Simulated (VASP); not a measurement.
Wanted: the native input for a VASP 6.6.1 run.

| Property | Result |
| --- | --- |
| Task | single point |
| Functional | PBE |
| Potentials or basis | VASP PAW PBE potentials, release 64 (Tb_3, W_sv, O), 4f in core |
| Cutoff | 600 eV |
| k mesh | 5 × 5 × 2 |
| Occupations | gaussian, width 0.2 eV |
| Spin | no spin polarisation |
| Dipole correction | no |
| Mended | yes |
| Further INCAR settings | ALGO = Normal; EDIFF = 1e-06; NBANDS = 37 |

The structure of Tb4WO lies in POSCAR:

```
Tb4WO
1.0
    3.4826367624      0.0000000000      0.0000000000
   -1.7413183812      3.0160519084      0.0000000000
    0.0000000000      0.0000000000     13.3485523977
Tb W O
4 1 1
Direct
    0.3333333333      0.6666666667      0.8976919627
    0.3333333333      0.6666666667      0.3374827696
    0.6666666667      0.3333333333      0.6625172304
    0.6666666667      0.3333333333      0.1023080373
    0.0000000000      0.0000000000      0.5000000000
    0.0000000000      0.0000000000      0.0000000000
```

The cell was built from a structure type or drawn by symmetry, and may not be a known phase.

One way to write it, as run:

INCAR

```
PREC = Accurate ; ENCUT = 600
EDIFF = 1E-6 ; ISMEAR = 0
SIGMA = 0.2 ; LREAL = F
LASPH = T ; NELM = 200
ALGO = Normal ; ISIF = 2
LWAVE = F ; LCHARG = F
GGA = PE ; NBANDS = 37
GGA_COMPAT = F ; LMAXMIX = 6
```

KPOINTS

```
Automatic mesh
0
Gamma
  5 5 2
```

Potentials or basis: VASP PAW PBE potentials, release 64 (Tb_3, W_sv, O), 4f in core.

Command:

```sh
$ cat potpaw_PBE.64/Tb_3/POTCAR potpaw_PBE.64/W_sv/POTCAR potpaw_PBE.64/O/POTCAR > POTCAR
$ mpirun -np 1 vasp_std > vasp.out
```

It gave:

```json
{
  "Pressure": "0.4 GPa",
  "Largest force": "0.034 eV/Å",
  "Band gap on the k mesh": "zero (bands 28 and 29 overlap by 0.09 eV)"
}
```

Caveat: the k points lie up to 0.42 Å⁻¹ apart; spin-orbit coupling is left out, which moves the levels of the heavy elements; the 4f electrons are frozen in the core, so they carry no moment and show no levels; the run has no spin polarisation.

Wall time 76 s on 1 thread of Intel(R) Xeon(R) Platinum 8488C (Sapphire Rapids) (shared host), peak memory 0.29 GiB.
